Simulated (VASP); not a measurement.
Input of a VASP 6.6.1 run:

File INCAR:

```
SYSTEM = B4Pd
PREC     = Accurate       ! precision mode
ENCUT    = 500            ! plane-wave cutoff, eV
EDIFF    = 1E-6           ! SCF threshold, eV
ISMEAR   = 0              ! smearing method
SIGMA    = 0.1            ! smearing width, eV
LREAL    = .False.        ! projectors in reciprocal space
LASPH    = .True.         ! aspherical terms in the spheres
NELM     = 120            ! most SCF steps
ALGO     = Normal         ! electronic algorithm
ISIF     = 2              ! what is computed and relaxed
LWAVE    = .False.        ! write WAVECAR
LCHARG   = .False.        ! write CHGCAR
GGA      = PE             ! functional
NBANDS   = 19             ! bands
GGA_COMPAT= .False.
```

KPOINTS

```
Automatic mesh
0
Gamma
  6 6 6
  0 0 0
```

Contents of POSCAR:

```
B4Pd
1.0
   -2.3670810264      2.3670810264      2.3670810264
    2.3670810264     -2.3670810264      2.3670810264
    2.3670810264      2.3670810264     -2.3670810264
B Pd
4 1
Direct
    0.5000688548      0.5000688548      0.5000688548
    0.0000000000      0.0000000000      0.4999311452
    0.0000000000      0.4999311452      0.0000000000
    0.4999311452      0.0000000000      0.0000000000
    0.0000000000      0.0000000000      0.0000000000
```

Potentials or basis: VASP PAW PBE potentials, release 64 (B, Pd).

Run with:

```sh
$ cat potpaw_PBE.64/B/POTCAR potpaw_PBE.64/Pd/POTCAR > POTCAR
$ mpirun -np 1 vasp_std > vasp.out
```

Q: Estimate the pressure.

A: 0.2 GPa.

Q: What does it give for the largest force?

A: 0.006 eV/Å.

Forces on the atoms (eV/Å):
```
B   -0.004 -0.004 -0.004
B    0.004  0.004 -0.004
B    0.004 -0.004  0.004
B   -0.004  0.004  0.004
Pd   0.000  0.000  0.000
```

Time and hardware: the PBE single point behind this (5 atoms in its input) needed 16 s (wall time) on one MPI rank of Intel Xeon 8481C. The host was shared with other jobs.
